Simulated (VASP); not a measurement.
Set up this calculation in VASP 6.6.1, as the native input.

* Task: relaxation of cell and atoms
* Functional: PBE
* Potentials or basis: VASP PAW PBE potentials, release 64 (Zr_sv, Ge_d, Pd)
* Cutoff: 600 eV
* k mesh: 4 × 4 × 4
* Occupations: gaussian, width 0.2 eV
* Spin: no spin polarisation
* Dipole correction: no
* Further INCAR settings: ALGO = Fast; EDIFF = 1e-06; IBRION = 2; EDIFFG = -0.08; NSW = 36; ISIF = 3

The structure of ZrGe2Pd3 lies in POSCAR:

```
ZrGe2Pd3
1.0
    2.5879909000     -4.3363471100      0.0000000000
    2.5879909000      4.3363471100      0.0000000000
    0.0000000000      0.0000000000      4.0643933100
Zr Ge Pd
1 2 3
Direct
    0.5000000000      0.5000000000      0.0000000000
    0.0000000000      0.5000000000      0.5000000000
    0.5000000000      0.0000000000      0.5000000000
    0.1601293000      0.8398707000      0.0000000000
    0.8398707000      0.1601293000      0.0000000000
    0.0000000000      0.0000000000      0.5000000000
```

The cell was generated, and may not be a known phase.

These files were run (other wordings do the same):

INCAR

```
  PREC = Accurate
  ENCUT = 600
  EDIFF = 1E-6
  ISMEAR = 0
  SIGMA = 0.2
  LREAL = False
  LASPH = True
  NELM = 80
  ALGO = Fast
  ISIF = 3
  LWAVE = False
  LCHARG = False
  GGA = PE
  IBRION = 2
  NSW = 36
  EDIFFG = -0.08
```

KPOINTS

```
Automatic mesh
0
Gamma
  4 4 4
```

Potentials or basis: VASP PAW PBE potentials, release 64 (Zr_sv, Ge_d, Pd).

Launch:

```console
$ cat potpaw_PBE.64/Zr_sv/POTCAR potpaw_PBE.64/Ge_d/POTCAR potpaw_PBE.64/Pd/POTCAR > POTCAR
$ mpirun -np 1 vasp_std > vasp.out
```

It gave:

```yaml
Relaxed_volume: 17.10 Å³/atom
Relaxed_cell: a = 5.137 Å, b = 5.137 Å, c = 4.459 Å, α = 90.00°, β = 90.00°, γ = 119.31°
Space_group_after_relaxing_to_0.1_Å: Cmmm (No. 65)
Energy_gained_by_relaxing: 224.6 meV/atom
Ionic_steps: 10
Pressure_after_relaxing: -0.1 GPa
Largest_force_after_relaxing: 0.070 eV/Å
Band_gap_on_the_k_mesh: zero (bands 35 and 36 overlap by 1.79 eV)
```

Caveat: the k points lie up to 0.35 Å⁻¹ apart in the final cell, too coarse for converged energies and pressures of a metal; the relaxation stopped at a loose force limit of 0.08 eV/Å, so its end isn't a converged minimum.

Run time: 23 min on 1 thread of Intel(R) Xeon(R) 6975P-C (Granite Rapids), on a shared host, peak memory 0.3 GiB.
